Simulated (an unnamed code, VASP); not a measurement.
## Two plane-wave programs on PbSe2

Contents of POSCAR:

```
PbSe2
1.0
    6.7781514899      0.0000000000      0.0000000000
   -3.3890757449      5.8700513809      0.0000000000
    0.0000000000      0.0000000000     11.5279042218
Pb Se
4 8
Direct
    0.6666666667      0.3333333333      0.9370460698
    0.6666666667      0.3333333333      0.5629539302
    0.3333333333      0.6666666667      0.0629539302
    0.3333333333      0.6666666667      0.4370460698
    0.0000000000      0.4133082251      0.0000000000
    0.4133082251      0.4133082251      0.5000000000
    0.5866917749      0.0000000000      0.5000000000
    0.5866917749      0.5866917749      0.0000000000
    0.0000000000      0.5866917749      0.5000000000
    0.6666666667      0.3333333333      0.7500000000
    0.3333333333      0.6666666667      0.2500000000
    0.4133082251      0.0000000000      0.0000000000
```

INCAR.step1

```
SYSTEM = PbSe2
ALGO = Normal
EDIFF = 1E-4
ENCUT = 520
GGA = PE
ISMEAR = 0
LASPH = .TRUE.
LCHARG = .FALSE.
LREAL = .FALSE.
LWAVE = .TRUE.
NBANDS = 64
NELM = 100
PREC = Accurate
SIGMA = 0.1
```

Contents of INCAR.step2:

```
SYSTEM = PbSe2
ALGO = Normal
EDIFF = 1E-6
ENCUT = 520
ISIF = 2
ISMEAR = 0
ISTART = 1
LASPH = .TRUE.
LCHARG = .FALSE.
LMIXTAU = .TRUE.
LREAL = .FALSE.
LWAVE = .FALSE.
METAGGA = R2SCAN
NBANDS = 64
NELM = 100
PREC = Accurate
SIGMA = 0.1
```

The input KPOINTS:

```
k-points
0
G
  3 3 2
  0 0 0
```

Input for the unnamed code:

```yaml
crystal:
  lattice:
    - [6.7781514899, 0.0, 0.0]
    - [-3.3890757449, 5.8700513809, 0.0]
    - [0.0, 0.0, 11.5279042218]
  atoms:
    - { symbol: Pb, position: [0.6666666667, 0.3333333333, 0.9370460698] }
    - { symbol: Pb, position: [0.6666666667, 0.3333333333, 0.5629539302] }
    - { symbol: Pb, position: [0.3333333333, 0.6666666667, 0.0629539302] }
    - { symbol: Pb, position: [0.3333333333, 0.6666666667, 0.4370460698] }
    - { symbol: Se, position: [0.0, 0.4133082251, 0.0] }
    - { symbol: Se, position: [0.4133082251, 0.4133082251, 0.5] }
    - { symbol: Se, position: [0.5866917749, 0.0, 0.5] }
    - { symbol: Se, position: [0.5866917749, 0.5866917749, 0.0] }
    - { symbol: Se, position: [0.0, 0.5866917749, 0.5] }
    - { symbol: Se, position: [0.6666666667, 0.3333333333, 0.75] }
    - { symbol: Se, position: [0.3333333333, 0.6666666667, 0.25] }
    - { symbol: Se, position: [0.4133082251, 0.0, 0.0] }
basis:
  ecutwfc: 500
kpoints:
  mp_grid: { grid: [3, 3, 2] }
hamiltonian:
  xc: r2scan
scf:
  occupations: { method: gaussian, width: 0.1 }
output:
  forces: true
  stress: true
  eigenvalues: true
```

Alike in both runs: task single point; functional r2SCAN; k mesh 3 × 3 × 2; occupations gaussian, width 0.1 eV; no spin polarisation.

|  | VASP | unnamed code |
| --- | --- | --- |
| version | VASP 6.6.1 | unnamed code |
| potentials or method | VASP PAW PBE potentials, release 64 (Pb_d, Se) | scalar-relativistic, plane waves, PAW |
| plane-wave cutoff (eV) | 520 | 500 |
| valence electrons in the cell | 104 | 184 |

```csv
,VASP,unnamed code,unnamed code less VASP
gap on the k mesh at the Fermi level (eV),0.99,1.01,+0.012
least direct gap on the mesh (eV),0.99,1.01,+0.012
rms of the force components (eV/Å),2.515,2.518,+0.0031
```

VASP's potentials were made for PBE, not for r2SCAN. Atom by atom the forces differ by 0.005 eV/Å (rms over components). With one functional, cell and mesh, what is left measures potentials, basis and numerics. VASP's potentials hold 104 valence electrons a cell and the unnamed code's 184, so a difference there can come from the potentials and not from the codes.

Spin-orbit coupling is off throughout.

Cost of the runs:

|  | unnamed code | VASP |
| --- | --- | --- |
| wall time | 36 s | not given |
| run on | 2 threads | 1 core |
| processor | Arm Neoverse V2 | virtual AMD Turin |
| launch command | `dft run input.yaml --threads 2 --pin off --max-ram 5120MiB --backend cpu --events-out ev --progress --plain --runs-dir out` | `mpirun -np 1 vasp_std > vasp.out` |

Each time is that of a single run on a shared host, so it is rough. A run may also have computed things that aren't shown. The unnamed code was a development build.
